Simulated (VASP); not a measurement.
Runs of VASP 6.6.1 on Ca2C. The structure is that of space group P6/mmm (No. 191), or close to it. The cells are those of the table. The cell was generated, and may not be a known phase.

```csv
cell,k mesh,smearing,gap on the mesh (eV)
"a = 4.608, b = 4.608, c = 23.800 Å, angles 90.0, 90.0, 120.0°, 3 atoms",3 × 3 × 1,gaussian 0.1 eV,(a)
"a = 4.590, b = 4.590, c = 23.800 Å, angles 90.0, 90.0, 120.0°, 3 atoms",6 × 6 × 1,gaussian 0.02 eV,0.78
"a = 4.608, b = 4.608, c = 23.800 Å, angles 90.0, 90.0, 120.0°, 3 atoms",6 × 6 × 1,gaussian 0.1 eV,0.79
"a = 4.595, b = 4.595, c = 23.800 Å, angles 90.0, 90.0, 120.0°, 3 atoms",6 × 6 × 1,gaussian 0.1 eV,0.79
```

Alike in all rows: task single point; level PBE; potentials or basis VASP PAW PBE potentials, release 64 (Ca_sv, C); no spin polarisation; cutoff (eV) 520.

Question: Fill in the values left out.

Answer: (a) 0.88.

Caveats: some runs use coarse meshes; semilocal functionals underestimate gaps, and a narrow one can read as zero (at least some runs).

A k mesh can miss the band edges.

Time and hardware: 4 timed runs behind this (PBE single point; inputs of 3 atoms) needed 88 s to 2.4 min of wall time each, on one MPI rank of Intel Xeon (Emerald Rapids) or Intel Xeon 8481C. Launch command: `mpirun -np 1 vasp_std > vasp.out`. The hosts were shared with other jobs.
